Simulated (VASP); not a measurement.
# Al4BSbP2 in VASP: further runs

Al4BSbP2 is run at these levels: PBE; tasks: single point, relaxation of cell and atoms.

Everything below comes from runs of VASP 6.6.1. Logs are shortened: lines on timing, memory, paths and dates and some standing lists are left out, and cuts for length are marked.

## Step 1: The cell of the first run

Symmetry: P4/mmm, No. 123, tetragonal system. Conventional cell: a = 5.197 Å, b = 5.197 Å, c = 5.206 Å, α = 90.00°, β = 90.00°, γ = 90.00°. Within 3.4 Å of Al (site symmetry mmm) lie 2 B at 2.60 Å and 2 Sb at 2.60 Å and 2 P at 2.60 Å. Al (site symmetry 4/mmm) has 4 P at 2.60 Å and 2 Sb at 2.60 Å within 3.4 Å. Within 3.4 Å of Al (site symmetry 4/mmm) lie 4 P at 2.60 Å and 2 B at 2.60 Å. Within 3.4 Å of B (site symmetry 4/mmm) lie 6 Al at 2.60 Å. Within 3.4 Å of Sb (site symmetry 4/mmm) lie 6 Al at 2.60 Å. P (site symmetry mmm) has 6 Al at 2.60 Å within 3.4 Å.

## Step 2: Single point, PBE

File INCAR:

```
SYSTEM = Al4BSbP2
  ALGO = Normal
  EDIFF = 1E-6
  ENCUT = 500
  GGA = PE
  GGA_COMPAT = .False.
  ISIF = 2
  ISMEAR = 0
  LASPH = .True.
  LCHARG = .False.
  LREAL = .False.
  LWAVE = .False.
  NBANDS = 25
  NELM = 120
  PREC = Accurate
  SIGMA = 0.2
```

File KPOINTS:

```
k-points
0
Gamma
  3 3 3
  0 0 0
```

File POSCAR:

```
Al4BSbP2
1.0
    5.1973296957      0.0000000000      0.0000000000
    0.0000000000      5.1973296957      0.0000000000
    0.0000000000      0.0000000000      5.2056353815
Al B Sb P
4 1 1 2
Direct
    0.5000000000      0.0000000000      0.0000000000
    0.5000000000      0.5000000000      0.5000000000
    0.0000000000      0.0000000000      0.5000000000
    0.0000000000      0.5000000000      0.0000000000
    0.0000000000      0.0000000000      0.0000000000
    0.5000000000      0.5000000000      0.0000000000
    0.5000000000      0.0000000000      0.5000000000
    0.0000000000      0.5000000000      0.5000000000
```

Potentials or basis: VASP PAW PBE potentials, release 64 (Al, B, Sb, P).

Started as:

```sh
> cat potpaw_PBE.64/Al/POTCAR potpaw_PBE.64/B/POTCAR potpaw_PBE.64/Sb/POTCAR potpaw_PBE.64/P/POTCAR > POTCAR
> mpirun -np 1 vasp_std > vasp.out
```

OUTCAR:

```text
SYSTEM = Al4BSbP2
   EDIFF = 1E-6
   ENCUT = 500
   GGA = PE
   ISIF = 2
   ISMEAR = 0
   LASPH = .True.
   LREAL = .False.
   NELM = 120
   PREC = Accurate

 ion  position               nearest neighbor table
   1  0.500  0.000  0.000-   5 2.60   6 2.60   6 2.60   5 2.60   7 2.60   7 2.60
   2  0.500  0.500  0.500-   7 2.60   8 2.60   7 2.60   8 2.60   6 2.60   6 2.60
   3  0.000  0.000  0.500-   7 2.60   8 2.60   8 2.60   7 2.60   5 2.60   5 2.60
   4  0.000  0.500  0.000-   5 2.60   6 2.60   5 2.60   6 2.60   8 2.60   8 2.60
   5  0.000  0.000  0.000-   1 2.60   4 2.60   4 2.60   1 2.60   3 2.60   3 2.60
   6  0.500  0.500  0.000-   1 2.60   4 2.60   1 2.60   4 2.60   2 2.60   2 2.60
   7  0.500  0.000  0.500-   2 2.60   3 2.60   2 2.60   3 2.60   1 2.60   1 2.60
   8  0.000  0.500  0.500-   2 2.60   3 2.60   3 2.60   2 2.60   4 2.60   4 2.60

  LATTYP: Found a simple tetragonal cell.
 ALAT       =     5.1973296957
 C/A-ratio  =     1.0015980679

  Lattice vectors:

 A1 = (   5.1973296957,   0.0000000000,   0.0000000000)
 A2 = (   0.0000000000,   5.1973296957,   0.0000000000)
 A3 = (   0.0000000000,   0.0000000000,   5.2056353815)

Analysis of symmetry for initial positions (statically):
=====================================================================
 Subroutine PRICEL returns:
 Original cell was already a primitive cell.

 Routine SETGRP: Setting up the symmetry group for a
 simple tetragonal supercell.

 Subroutine GETGRP returns: Found 16 space group operations
 (whereof 16 operations were pure point group operations)
 out of a pool of 16 trial point group operations.

The static configuration has the point symmetry D_4h.

Analysis of symmetry for dynamics (positions and initial velocities):
=====================================================================
 Subroutine PRICEL returns:
 Original cell was already a primitive cell.

 Routine SETGRP: Setting up the symmetry group for a
 simple tetragonal supercell.

 Subroutine GETGRP returns: Found 16 space group operations
 (whereof 16 operations were pure point group operations)
 out of a pool of 16 trial point group operations.

The dynamic configuration has the point symmetry D_4h.

 Subroutine INISYM returns: Found 16 space group operations
 (whereof 16 operations are pure point group operations),
 and found     1 'primitive' translations

----------------------------------------------------------------------------------------

                                     Primitive cell

  volume of cell :     140.6159

  direct lattice vectors                    reciprocal lattice vectors
     5.197329696  0.000000000  0.000000000     0.192406497  0.000000000  0.000000000
     0.000000000  5.197329696  0.000000000     0.000000000  0.192406497  0.000000000
     0.000000000  0.000000000  5.205635381     0.000000000  0.000000000  0.192099509

  length of vectors
     5.197329696  5.197329696  5.205635381     0.192406497  0.192406497  0.192099509

  position of ions in fractional coordinates (direct lattice)
     0.500000000  0.000000000  0.000000000
     0.500000000  0.500000000  0.500000000
     0.000000000  0.000000000  0.500000000
     0.000000000  0.500000000  0.000000000
     0.000000000  0.000000000  0.000000000
     0.500000000  0.500000000  0.000000000
     0.500000000  0.000000000  0.500000000
     0.000000000  0.500000000  0.500000000

  ion indices of the primitive-cell ions
   primitive index   ion index
                 1           1
                 2           2
                 3           3
                 4           4
                 5           5
                 6           6
                 7           7
                 8           8

----------------------------------------------------------------------------------------

 KPOINTS: k-points

Automatic generation of k-mesh.
 Grid dimensions read from file:
 generate k-points for:    3    3    3

 Generating k-lattice:

  Cartesian coordinates                     Fractional coordinates (reciprocal lattice)
     0.064135499  0.000000000  0.000000000     0.333333333  0.000000000  0.000000000
     0.000000000  0.064135499  0.000000000     0.000000000  0.333333333  0.000000000
     0.000000000  0.000000000  0.064033170     0.000000000  0.000000000  0.333333333

  Length of vectors
     0.064135499  0.064135499  0.064033170

  Shift w.r.t. Gamma in fractional coordinates (k-lattice)
     0.000000000  0.000000000  0.000000000

 Subroutine IBZKPT returns following result:
 ===========================================

 Found      6 irreducible k-points:

 Following reciprocal coordinates:
            Coordinates               Weight
  0.000000  0.000000  0.000000      1.000000
  0.333333  0.000000  0.000000      4.000000
  0.333333  0.333333  0.000000      4.000000
  0.000000  0.000000  0.333333      2.000000
  0.333333  0.000000  0.333333      8.000000
  0.333333  0.333333  0.333333      8.000000
   k-points           NKPTS =      6   k-points in BZ     NKDIM =      6   number of bands    NBANDS=     25
   number of dos      NEDOS =    301   number of ions     NIONS =      8
   total plane-waves  NPLWV =  64000
   dimension x,y,z NGX =    40 NGY =   40 NGZ =   40
   dimension x,y,z NGXF=    80 NGYF=   80 NGZF=   80
   ions per type =               4   1   1   2
   NGX,Y,Z   is equivalent  to a cutoff of  12.79, 12.79, 12.77 a.u.
   NGXF,Y,Z  is equivalent  to a cutoff of  25.59, 25.59, 25.55 a.u.
 SYSTEM =  Al4BSbP2
   PREC   = accura    normal or accurate (medium, high low for compatibility)
   ISTART =      0    job   : 0-new  1-cont  2-samecut
   ICHARG =      2    charge: 1-file 2-atom 10-const
   ISPIN  =      1    spin polarized calculation?
   LNONCOLLINEAR =      F non collinear calculations
   LSORBIT =      F    spin-orbit coupling
   LASPH  =      T    aspherical Exc in radial PAW
   ENCUT  =  500.0 eV  36.75 Ry    6.06 a.u.   9.48  9.48  9.49*2*pi/ulx,y,z
   NELM   =    120;   NELMIN=  2; NELMDL= -5     # of ELM steps
   EDIFF  = 0.1E-05   stopping-criterion for ELM
   LREAL  =      F    real-space projection
   EDIFFG = 0.1E-04   stopping-criterion for IOM
   NSW    =      0    number of steps for IOM
   IBRION =     -1    ionic relax: 0-MD 1-quasi-New 2-CG
   NFREE  =      0    steps in history (QN), initial steepest desc. (CG)
   ISIF   =      2    stress and relaxation
   ISYM   =      2    0-nonsym 1-usesym 2-fastsym
   POTIM  = 0.5000    time-step for ionic-motion
   TEBEG  =    0.0;   TEEND  =   0.0 temperature during run
   PSTRESS=    0.0 pullay stress
   NELECT =      30.0000    total number of electrons
   NUPDOWN=      -1.0000    fix difference up-down
   EMIN   =  10.00;   EMAX   =-10.00  energy-range for DOS
   EFERMI =   0.00;   METHOD = LEGACY
   ISMEAR =     0;   SIGMA  =   0.20  broadening in eV -4-tet -1-fermi 0-gaus
   EFERMI_NEDOS =   21; number of points for ismear=-14 and -15
   IALGO  =     38    algorithm
   IMIX   =      4    mixing-type and parameters
     AMIX     =   0.40;   BMIX     =  1.00
     AMIX_MAG =   1.60;   BMIX_MAG =  1.00
  volume/ion in A,a.u.               =      17.58       118.62
  Fermi-wavevector in a.u.,A,eV,Ry     =   0.978221  1.848570 13.019647  0.956917
  Thomas-Fermi vector in A             =   2.108980
   LORBIT       =      0    0 simple, 1 ext, 2 COOP (PROOUT), +10 PAW based schemes
   GGA     = PE    functional components
   LHFCALC =     F    Hartree Fock is set to
   AEXX    =    0.0000 exact exchange contribution
   IVDW    =     0    specifies the selected vdW correction
   LEPSILON=     F    determine dielectric tensor
   LRPA    =     F    only Hartree local field effects (RPA)
 non-spin polarized calculation
 Gauss-broadening in eV      SIGMA  =   0.20
  energy-cutoff  :      500.00
  volume of cell :      140.62
 maximum number of plane-waves:      3583
 NGX is ok and might be reduce to    40

 number of electron      30.0000005 magnetization

 Free energy of the ion-electron system (eV)
  ---------------------------------------------------
  ext. energy  EPLUGINS =         0.00000000
  ---------------------------------------------------
  free energy    TOTEN  =       -34.67446740 eV

  energy without entropy =      -34.61523037  energy(sigma->0) =      -34.64484889

 E-fermi :   6.9353     XC(G=0): -10.1608

 val. band max:        6.9194630219   @ k =   0.0000   0.0000   0.3333
 cond. band min:       7.4460981169   @ k =   0.3333   0.3333   0.3333
 fundamental gap:      0.5266350950
 Fermi energy:         6.9352638749

 k-point     1 :       0.0000    0.0000    0.0000
  band No.  band energies     occupation
      1      -5.6541      2.00000
      2      -2.7219      2.00000
      3      -2.4568      2.00000
      4       0.5761      2.00000
      5       1.2614      2.00000
      6       1.3091      2.00000
[... 17 lines left out ...]
     24      13.2086      0.00000
     25      13.2177      0.00000

 k-point     2 :       0.3333    0.0000    0.0000
  band No.  band energies     occupation
      1      -5.1856      2.00000
      2      -3.6158      2.00000
      3      -2.3568      2.00000
      4       0.0892      2.00000
      5       1.7428      2.00000
      6       1.7741      2.00000
[... 17 lines left out ...]
     24      11.8582      0.00000
     25      13.1043      0.00000

 k-point     3 :       0.3333    0.3333    0.0000
  band No.  band energies     occupation
      1      -4.7156      2.00000
      2      -3.5529      2.00000
      3      -3.0133      2.00000
      4      -0.4262      2.00000
      5       1.3288      2.00000
      6       2.0083      2.00000
[... 17 lines left out ...]
     24      12.4555      0.00000
     25      12.4739      0.00000

 k-point     4 :       0.0000    0.0000    0.3333
  band No.  band energies     occupation
      1      -5.1442      2.00000
      2      -3.6097      2.00000
      3      -2.5905      2.00000
      4       0.4305      2.00000
      5       1.8339      2.00000
      6       1.8339      2.00000
[... 17 lines left out ...]
     24      11.8318      0.00000
     25      12.9935      0.00000

 k-point     5 :       0.3333    0.0000    0.3333
  band No.  band energies     occupation
      1      -4.6907      2.00000
      2      -3.5011      2.00000
      3      -3.1067      2.00000
      4      -0.5367      2.00000
      5       1.2670      2.00000
      6       2.2803      2.00000
[... 17 lines left out ...]
     24      12.3283      0.00000
     25      12.3303      0.00000

 k-point     6 :       0.3333    0.3333    0.3333
  band No.  band energies     occupation
      1      -4.2611      2.00000
      2      -3.3393      2.00000
      3      -3.2572      2.00000
      4      -0.5677      2.00000
      5       0.5305      2.00000
      6       0.5446      2.00000
[... 17 lines left out ...]
     24      12.0875      0.00000
     25      12.3189      0.00000

------------------------ aborting loop because EDIFF is reached ----------------------------------------

  FORCE on cell =-STRESS in cart. coord.  units (eV):
  Direction    XX          YY          ZZ          XY          YZ          ZX
  --------------------------------------------------------------------------------------
  -------------------------------------------------------------------------------------
  Total       -0.3318119     -0.3318119      0.6857712      0.0000000      0.0000000      0.0000000
  in kB       -3.7806660     -3.7806660      7.8136787      0.0000000      0.0000000      0.0000000
  external PRESSURE =       0.0841155 kB  Pullay stress =       0.0000000 kB

 VOLUME and BASIS-vectors are now :
 -----------------------------------------------------------------------------
  energy-cutoff  :      500.00
  volume of cell :      140.62
      direct lattice vectors                 reciprocal lattice vectors
     5.197329696  0.000000000  0.000000000     0.192406497  0.000000000  0.000000000
     0.000000000  5.197329696  0.000000000     0.000000000  0.192406497  0.000000000
     0.000000000  0.000000000  5.205635381     0.000000000  0.000000000  0.192099509

 POSITION                                       TOTAL-FORCE (eV/Angst)
 -----------------------------------------------------------------------------------
      2.59866      0.00000      0.00000         0.000000      0.000000      0.000000
      2.59866      2.59866      2.60282         0.000000      0.000000      0.000000
      0.00000      0.00000      2.60282         0.000000      0.000000      0.000000
      0.00000      2.59866      0.00000         0.000000      0.000000      0.000000
      0.00000      0.00000      0.00000         0.000000      0.000000      0.000000
      2.59866      2.59866      0.00000         0.000000      0.000000      0.000000
      2.59866      0.00000      2.60282         0.000000      0.000000      0.000000
      0.00000      2.59866      2.60282         0.000000      0.000000      0.000000
 -----------------------------------------------------------------------------------
    total drift:                                0.000000     -0.000000     -0.000000

  FREE ENERGIE OF THE ION-ELECTRON SYSTEM (eV)
  ---------------------------------------------------
  free  energy   TOTEN  =       -34.6744674038 eV

  energy  without entropy=      -34.6152303675  energy(sigma->0) =      -34.64484889
```

Run time: 30 s. Hardware: 1 thread of Intel Xeon 8481C, shared host; peak memory 0.25 GiB.

What came out:

```yaml
Free_energy: -34.6745 eV
Pressure: 0.0 GPa
Band_gap_on_the_k_mesh: zero (bands 15 and 16 overlap by 1.49 eV)
```

Caveat: the k points lie up to 0.40 Å⁻¹ apart, too coarse for converged energies and pressures of a metal; spin-orbit coupling is left out, which moves the levels of the heavy elements.

[end of part 1 of 2]

The gap in the log of VASP goes by the Fermi energy; the results here count the filled bands.